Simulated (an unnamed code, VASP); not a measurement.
**CoO, level by level in two programs**

```
CELL_PARAMETERS angstrom
0.00000 2.13150 2.13150
2.13150 0.00000 2.13150
2.13150 2.13150 0.00000
ATOMIC_POSITIONS crystal
Co 0.00000 0.00000 0.00000
O 0.50000 0.50000 0.50000
```

Single points on this cell with VASP 6.6.1 and the unnamed code. Each row is one pair of runs. Alike in all rows: spin: collinear, typed start; the unnamed code's potentials, cutoff: unnamed-code PAW, 420 eV.

```csv
level,k mesh,smearing,"VASP's potentials, cutoff","gap on the k mesh at the Fermi level (eV), VASP","gap on the k mesh at the Fermi level (eV), the unnamed code","pressure (GPa), VASP","pressure (GPa), the unnamed code","net moment per atom (μB), VASP","net moment per atom (μB), the unnamed code"
PBE,9 × 9 × 9,"fermi-dirac, width 0.05 eV","VASP PAW PBE potentials, release 64 (Co_sv, O), 700 eV",-,-,-6.8,-5.5,1.25,1.25
PBE,11 × 11 × 11,"gaussian, width 0.011 eV","VASP PAW PBE potentials, release 64 (Co_sv, O), 700 eV",none,none,-3.0,-1.5,1.49,1.50
PBE,11 × 11 × 11,"fermi-dirac, width 0.05 eV","VASP PAW PBE potentials, release 64 (Co_sv, O_h), 1340 eV",none,?,-2.9,?,1.46,?
PBE,11 × 11 × 11,"gaussian, width 0.029 eV","VASP PAW PBE potentials, release 64 (Co_sv, O), 700 eV",none,none,-3.1,-1.6,1.49,1.49
```

**Question.** Fill in what the unnamed code gave in row 3.

**Answer.** gap on the k mesh at the Fermi level (eV): none; pressure (GPa): -1.9; net moment per atom (μB): 1.46.

A gap of «none» marks a metal or a gap that the smearing closes.

Wall times: PBE single point in the unnamed code (4 runs), 0.42 to 3.5 s each on 2 threads. They ran on various AMD EPYC, Arm Neoverse and Intel Xeon processors. The hosts were shared, and the unnamed code was a development build.
